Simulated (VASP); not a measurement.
A run of VASP 6.6.1:

INCAR

```
ALGO = Normal
EDIFF = 1E-6
ENCUT = 500
GGA = PS
GGA_COMPAT = F
ISIF = 2
ISMEAR = 0
LASPH = T
LCHARG = F
LREAL = F
LWAVE = F
NBANDS = 16
NELM = 120
PREC = Accurate
SIGMA = 0.15
```

Contents of KPOINTS:

```
k-points
0
Gamma
  14 14 14
```

File POSCAR:

```
SnAs
1.0
    0.0000000000      2.8405000000      2.8405000000
    2.8405000000      0.0000000000      2.8405000000
    2.8405000000      2.8405000000      0.0000000000
Sn As
1 1
Direct
    0.0000000000      0.0000000000      0.0000000000
    0.5000000000      0.5000000000      0.5000000000
```

Potentials or basis: VASP PAW PBE potentials, release 64 (Sn_d, As).

Launch:

```bash
$ cat potpaw_PBE.64/Sn_d/POTCAR potpaw_PBE.64/As/POTCAR > POTCAR
$ mpirun -np 1 vasp_std > vasp.out
```

Hardware: 1 thread of Intel Xeon 8481C, on a shared host.

Q: Estimate the wall time of this run.

A: It took 110 s on 1 thread of Intel Xeon 8481C, with other jobs on the host, peak memory 0.22 GiB. Counts: scf iterations 12, k points 104.
